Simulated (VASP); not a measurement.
Runs of VASP 6.6.1 on MgO. The structure is that of space group Fm-3m (No. 225), or close to it. The cells are those of the table. 

```tsv
task	cell	k mesh	smearing	gap on the mesh (eV)	pressure (GPa)
relaxation of cell and atoms	relaxed to 4.3 GPa from a = 2.948 Å, angles 60.0°, 2 atoms	10 × 10 × 10	gaussian 0.01 eV	6.00	4.3
single point	a = 2.949 Å, angles 60.0°, 2 atoms	10 × 10 × 10	gaussian 0.02 eV	5.92	(a)
relaxation of cell and atoms	relaxed to 22.6 GPa from a = 2.868 Å, angles 60.0°, 2 atoms	8 × 8 × 8	gaussian 0.1 eV	6.91	22.6
single point	a = 2.905 Å, angles 60.0°, 2 atoms	10 × 10 × 10	gaussian 0.02 eV	6.40	11.8
relaxation of cell and atoms	relaxed to 23.2 GPa from a = 2.865 Å, angles 60.0°, 2 atoms	10 × 10 × 10	gaussian 0.01 eV	(b)	23.2
```

Alike in all rows: level r2SCAN; potentials or basis VASP PAW PBE potentials, release 64 (Mg, O); no spin polarisation; cutoff (eV) 660.

**Question.** Estimate the missing entries.

**Answer.** (a) 2.8; (b) 6.94.

Caveats: the PAW data sets were made with another functional, which shifts forces and pressure a little; the cell is relaxed towards a set pressure, so the run minimises the enthalpy, not the energy (at least some runs); the cell stands under pressure (at least some runs).

Wall times with 2 atoms in the input: r2SCAN single point (2 runs), 38 to 56 s each; r2SCAN cell relaxation (3 runs), 92 s to 2.3 min each. They ran on one MPI rank of Intel Xeon (Emerald Rapids) or Intel Xeon 8481C. Launch command: `mpirun -np 1 vasp_std > vasp.out`. The times give a sense of scale, and aren't a controlled comparison. The hosts were shared, so the times are rough.
